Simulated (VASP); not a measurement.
A run of VASP 6.6.1 is set up as follows.

INCAR

```
SYSTEM = WC
PREC     = Accurate       ! precision mode
ENCUT    = 1300           ! plane-wave cutoff, eV
EDIFF    = 1E-6           ! SCF threshold, eV
ISMEAR   = -1             ! smearing method
SIGMA    = 0.1            ! smearing width, eV
LREAL    = .False.        ! projectors in reciprocal space
LASPH    = .True.         ! aspherical terms in the spheres
NELM     = 120            ! most SCF steps
ALGO     = Normal         ! electronic algorithm
ISIF     = 2              ! what is computed and relaxed
LWAVE    = .False.        ! write WAVECAR
LCHARG   = .False.        ! write CHGCAR
GGA      = PE             ! functional
NBANDS   = 16             ! bands
GGA_COMPAT= .False.
```

The input KPOINTS:

```
Automatic mesh
0
Gamma
  8 8 7
  0 0 0
```

File POSCAR:

```
WC
1.0
    2.8177400000      0.0002800000      0.0398600000
   -1.4086300000      2.5900600000     -0.0575100000
    0.0389000000     -0.0423500000      2.9543600000
W C
1 1
Direct
    0.0075318651      0.0136407382      0.0071523259
    0.6785300000      0.3358700000      0.4501900000
```

Potentials or basis: VASP PAW PBE potentials, release 64 (W_sv, C_h).

The run is started by

```bash
$ cat potpaw_PBE.64/W_sv/POTCAR potpaw_PBE.64/C_h/POTCAR > POTCAR
$ mpirun -np 1 vasp_std > vasp.out
```

(1) Estimate the band gap on the k mesh.

(2) Predict the largest force.

(3) Estimate the pressure.

Answers

(1) zero (bands 9 and 10 overlap by 0.49 eV).

(2) 2.368 eV/Å.

(3) -0.9 GPa.

Caveat: the stress differs along the axes, from -18 to 26 GPa; spin-orbit coupling is left out, which moves the levels of the heavy elements; forces of over 1 eV/Å act on the atoms, so gaps and moduli don't describe the material at rest.

The PBE single point behind this (2 atoms in its input) took 11 min of wall time on one MPI rank of AMD EPYC 7571. The host was shared, so the time is rough.
